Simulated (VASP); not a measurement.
# Li3TaO4 (I4mm) in VASP: single point with PBEsol

Aim: the single point of Li3TaO4 with PBEsol.

All numbers are computed with VASP 6.6.1; they aren't measurements. Logs are shortened: lines on timing, memory, paths and dates and some standing lists are left out, and cuts for length are marked.

### 1 The cell of the first run

It takes space group I4mm (No. 107, tetragonal). Conventional cell: a = 4.085 Å, b = 4.085 Å, c = 8.506 Å, α = 90.00°, β = 90.00°, γ = 90.00°. Li (site symmetry 4mm) has 6 O at 2.06 to 2.58 Å and 4 Li at 2.80 Å and 4 Ta at 2.90 Å within 2.9 Å. Within 3.2 Å of Li (site symmetry 2mm) lie 6 O at 2.05 to 2.15 Å and 8 Li at 2.80 to 3.10 Å and 4 Ta at 2.93 to 2.97 Å. Within 2.5 Å of Ta (site symmetry 4mm) lie 6 O at 1.90 to 2.04 Å. Within 2.9 Å of O (site symmetry 2mm) lie 2 Ta at 2.04 Å and 4 Li at 2.06 to 2.15 Å and 8 O at 2.79 to 2.89 Å. O (site symmetry 4mm) has 1 Ta at 1.94 Å and 5 Li at 2.05 to 2.08 Å within 2.6 Å. O (site symmetry 4mm) has 1 Ta at 1.90 Å and 5 Li at 2.06 to 2.58 Å within 2.6 Å.

### 2 Single point, PBEsol (atoms displaced along a vibrational mode)

The input, INCAR:

```
SYSTEM = Li3TaO4
PREC     = Accurate       ! precision mode
ENCUT    = 880            ! plane-wave cutoff, eV
EDIFF    = 1E-6           ! SCF threshold, eV
ISMEAR   = 0              ! smearing method
SIGMA    = 0.05           ! smearing width, eV
LREAL    = .FALSE.        ! projectors in reciprocal space
LASPH    = .TRUE.         ! aspherical terms in the spheres
NELM     = 120            ! most SCF steps
ALGO     = Normal         ! electronic algorithm
ISIF     = 2              ! what is computed and relaxed
LWAVE    = .FALSE.        ! write WAVECAR
LCHARG   = .FALSE.        ! write CHGCAR
GGA      = PS             ! functional
NBANDS   = 33             ! bands
GGA_COMPAT= .FALSE.
```

The input, KPOINTS:

```
regular mesh
0
G
  10 10 10
  0 0 0
```

The input, POSCAR:

```
Li3TaO4
1.0
   -2.0422644308      2.0422644308      4.2529592940
    2.0422644308     -2.0422644308      4.2529592940
    2.0422644308      2.0422644308     -4.2529592940
Li Ta O
3 1 4
Direct
    0.5267460825      0.5267460825      0.0000000000
    0.2522589647      0.7522589647      0.5000000000
    0.7522589647      0.2522589647      0.5000000000
   -0.0006580709     -0.0006580709      0.0000000000
   -0.0003340163      0.4996659837      0.5000000000
    0.7715339117      0.7715339117      0.0000000000
    0.4996659837     -0.0003340163      0.5000000000
    0.2230152563      0.2230152563      0.0000000000
```

Potentials or basis: VASP PAW PBE potentials, release 64 (Li_sv, Ta_sv_GW, O).

Command:

```bash
$ cat potpaw_PBE.64/Li_sv/POTCAR potpaw_PBE.64/Ta_sv_GW/POTCAR potpaw_PBE.64/O/POTCAR > POTCAR
$ mpirun -np 1 vasp_std > vasp.out
```

OUTCAR:

```text
SYSTEM = Li3TaO4
   PREC = Accurate
   ENCUT = 880
   EDIFF = 1E-6
   ISMEAR = 0
   LREAL = .FALSE.
   LASPH = .TRUE.
   NELM = 120
   ISIF = 2
   GGA = PS

 ion  position               nearest neighbor table
   1  0.527  0.527  0.000-   5 2.06   7 2.06   7 2.06   5 2.06   6 2.08   4 2.90   4 2.90   4 2.90
                             4 2.90
   2  0.252  0.752  0.500-   6 2.05   6 2.05   8 2.06   8 2.06   7 2.10   5 2.15   4 2.93   4 2.93

   3  0.752  0.252  0.500-   6 2.05   6 2.05   8 2.06   8 2.06   5 2.10   7 2.15   4 2.93   4 2.93

   4  0.999  0.999  0.000-   8 1.90   6 1.94   7 2.04   5 2.04   5 2.04   7 2.04   1 2.90   1 2.90
                             1 2.90   1 2.90   3 2.93   2 2.93   3 2.93   2 2.93
   5  1.000  0.500  0.500-   4 2.04   4 2.04   1 2.06   1 2.06   3 2.10   2 2.15
   6  0.772  0.772  0.000-   4 1.94   3 2.05   2 2.05   3 2.05   2 2.05   1 2.08
   7  0.500  1.000  0.500-   4 2.04   4 2.04   1 2.06   1 2.06   2 2.10   3 2.15
   8  0.223  0.223  0.000-   4 1.90   2 2.06   3 2.06   2 2.06   3 2.06

  LATTYP: Found a body centered tetragonal cell.
 ALAT       =     4.0845288616
 C/A-ratio  =     2.0824723919

  Lattice vectors:

 A1 = (  -2.0422644308,   2.0422644308,   4.2529592940)
 A2 = (   2.0422644308,  -2.0422644308,   4.2529592940)
 A3 = (   2.0422644308,   2.0422644308,  -4.2529592940)

Analysis of symmetry for initial positions (statically):
=====================================================================
 Subroutine PRICEL returns:
 Original cell was already a primitive cell.

 Routine SETGRP: Setting up the symmetry group for a
 body centered tetragonal supercell.

 Subroutine GETGRP returns: Found  8 space group operations
 (whereof  8 operations were pure point group operations)
 out of a pool of 16 trial point group operations.

The static configuration has the point symmetry C_4v.

Analysis of symmetry for dynamics (positions and initial velocities):
=====================================================================
 Subroutine PRICEL returns:
 Original cell was already a primitive cell.

 Routine SETGRP: Setting up the symmetry group for a
 body centered tetragonal supercell.

 Subroutine GETGRP returns: Found  8 space group operations
 (whereof  8 operations were pure point group operations)
 out of a pool of 16 trial point group operations.

The dynamic configuration has the point symmetry C_4v.

 Subroutine INISYM returns: Found  8 space group operations
 (whereof  8 operations are pure point group operations),
[... 114 lines left out ...]
   ISIF   =      2    stress and relaxation
   ISYM   =      2    0-nonsym 1-usesym 2-fastsym
   POTIM  = 0.5000    time-step for ionic-motion
   TEBEG  =    0.0;   TEEND  =   0.0 temperature during run
   PSTRESS=    0.0 pullay stress
   NELECT =      46.0000    total number of electrons
   NUPDOWN=      -1.0000    fix difference up-down
   EMIN   =  10.00;   EMAX   =-10.00  energy-range for DOS
   EFERMI =   0.00;   METHOD = LEGACY
   ISMEAR =     0;   SIGMA  =   0.05  broadening in eV -4-tet -1-fermi 0-gaus
   EFERMI_NEDOS =   21; number of points for ismear=-14 and -15
   IALGO  =     38    algorithm
   IMIX   =      4    mixing-type and parameters
     AMIX     =   0.40;   BMIX     =  1.00
     AMIX_MAG =   1.60;   BMIX_MAG =  1.00
  volume/ion in A,a.u.               =       8.87        59.85
  Fermi-wavevector in a.u.,A,eV,Ry     =   1.416889  2.677531 27.314695  2.007573
  Thomas-Fermi vector in A             =   2.538176
   LORBIT       =      0    0 simple, 1 ext, 2 COOP (PROOUT), +10 PAW based schemes
   GGA     = PS    functional components
   LHFCALC =     F    Hartree Fock is set to
   AEXX    =    0.0000 exact exchange contribution
   IVDW    =     0    specifies the selected vdW correction
   LEPSILON=     F    determine dielectric tensor
   LRPA    =     F    only Hartree local field effects (RPA)
 non-spin polarized calculation
 Gauss-broadening in eV      SIGMA  =   0.05
  energy-cutoff  :      880.00
  volume of cell :       70.95
 maximum number of plane-waves:      4237
 NGX is ok and might be reduce to    50

 number of electron      46.0000000 magnetization

 Free energy of the ion-electron system (eV)
  ---------------------------------------------------
  ext. energy  EPLUGINS =         0.00000000
  ---------------------------------------------------
  free energy    TOTEN  =       -61.83770884 eV

  energy without entropy =      -61.83770884  energy(sigma->0) =      -61.83770884

 E-fermi :   4.3378     XC(G=0): -11.3825

 val. band max:        3.9269251334   @ k =   0.4000   0.4000   0.1000
 cond. band min:       5.5388410244   @ k =   0.0000   0.0000   0.0000
 fundamental gap:      1.6119158910
 Fermi energy:         4.3377950951

 k-point     1 :       0.0000    0.0000    0.0000
  band No.  band energies     occupation
      1     -63.6339      2.00000
      2     -38.7914      2.00000
      3     -37.9117      2.00000
      4     -37.8777      2.00000
      5     -30.2179      2.00000
      6     -30.2179      2.00000
[... 853 lines left out ...]
     32      15.4652      0.00000
     33      16.7402      0.00000

 [... further k-points ...]

------------------------ aborting loop because EDIFF is reached ----------------------------------------

  FORCE on cell =-STRESS in cart. coord.  units (eV):
  Direction    XX          YY          ZZ          XY          YZ          ZX
  --------------------------------------------------------------------------------------
  -------------------------------------------------------------------------------------
  Total       -0.0073590     -0.0073590      0.7559415      0.0000000      0.0000000      0.0000000
  in kB       -0.1661703     -0.1661703     17.0696097      0.0000000      0.0000000      0.0000000
  external PRESSURE =       5.5790897 kB  Pullay stress =       0.0000000 kB

 VOLUME and BASIS-vectors are now :
 -----------------------------------------------------------------------------
  energy-cutoff  :      880.00
  volume of cell :       70.95
      direct lattice vectors                 reciprocal lattice vectors
    -2.042264431  2.042264431  4.252959294     0.000000000  0.244826278  0.117565198
     2.042264431 -2.042264431  4.252959294     0.244826278  0.000000000  0.117565198
     2.042264431  2.042264431 -4.252959294     0.244826278  0.244826278  0.000000000

 POSITION                                       TOTAL-FORCE (eV/Angst)
 -----------------------------------------------------------------------------------
      0.00000      0.00000      4.48046        -0.000000     -0.000000      0.069856
      2.04226      0.00000      2.14569         0.000000      0.000000      0.014563
      0.00000      2.04226      2.14569        -0.000000     -0.000000      0.014563
      0.00000      0.00000      8.50032         0.000000      0.000000     -0.129567
      0.00000      2.04226      4.25012         0.000000      0.000000     -0.001265
      0.00000      0.00000      6.56260         0.000000      0.000000     -0.037224
      2.04226      0.00000      4.25012         0.000000      0.000000     -0.001265
      0.00000      0.00000      1.89695        -0.000000     -0.000000      0.070339
 -----------------------------------------------------------------------------------
    total drift:                                0.000000      0.000000     -0.000218

  FREE ENERGIE OF THE ION-ELECTRON SYSTEM (eV)
  ---------------------------------------------------
  free  energy   TOTEN  =       -61.8377088424 eV

  energy  without entropy=      -61.8377088424  energy(sigma->0) =      -61.83770884
```

OSZICAR:

```text
N       E                     dE             d eps       ncg     rms          rms(c)
DAV:   1     0.489431127590E+03    0.48943E+03   -0.33399E+04  6732   0.222E+03
DAV:   2    -0.358128884221E+02   -0.52524E+03   -0.50080E+03  8690   0.492E+02
DAV:   3    -0.687108625599E+02   -0.32898E+02   -0.32614E+02  8550   0.117E+02
[... 19 lines left out ...]
DAV:  23    -0.618377718324E+02    0.20365E-03   -0.72569E-04  8172   0.155E-01    0.834E-01
DAV:  24    -0.618377334755E+02    0.38357E-04   -0.12220E-04  9807   0.640E-02    0.439E+00
DAV:  25    -0.618377161326E+02    0.17343E-04   -0.14910E-05  9805   0.247E-02    0.309E+00
DAV:  26    -0.618377092211E+02    0.69116E-05   -0.14704E-05 11076   0.219E-02    0.545E-01
DAV:  27    -0.618377088424E+02    0.37868E-06   -0.47333E-06  8711   0.117E-02
   1 F= -.61837709E+02 E0= -.61837709E+02  d E =-.551084E-33
```

Run time: 40 min. Hardware: 1 thread of Intel Xeon Platinum 8259CL at 2.50GHz (Skylake/Cascade Lake), shared host; peak memory 0.69 GiB.

Results:

| Property | Result |
| --- | --- |
| Free energy | -61.8377 eV |
| Pressure | 0.6 GPa |
| Largest force | 0.130 eV/Å |
| Band gap on the k mesh | 1.61 eV (least direct gap 1.68 eV) |

Forces in eV/Å, atoms in the order of the input:
```
Li   0.000  0.000  0.070
Li   0.000  0.000  0.015
Li   0.000  0.000  0.015
Ta   0.000  0.000 -0.130
O    0.000  0.000 -0.001
O    0.000  0.000 -0.037
O    0.000  0.000 -0.001
O    0.000  0.000  0.070
```

Stress tensor (GPa, compression positive):
```
-0.02  0.00  0.00
 0.00 -0.02  0.00
 0.00  0.00  1.71
```

Caveat: the cell differs from its parent crystal (atoms displaced along a vibrational mode); the PAW data sets were made with another functional, which shifts forces and pressure a little; spin-orbit coupling is left out, which moves the levels of the heavy elements. A k mesh can miss the band edges.
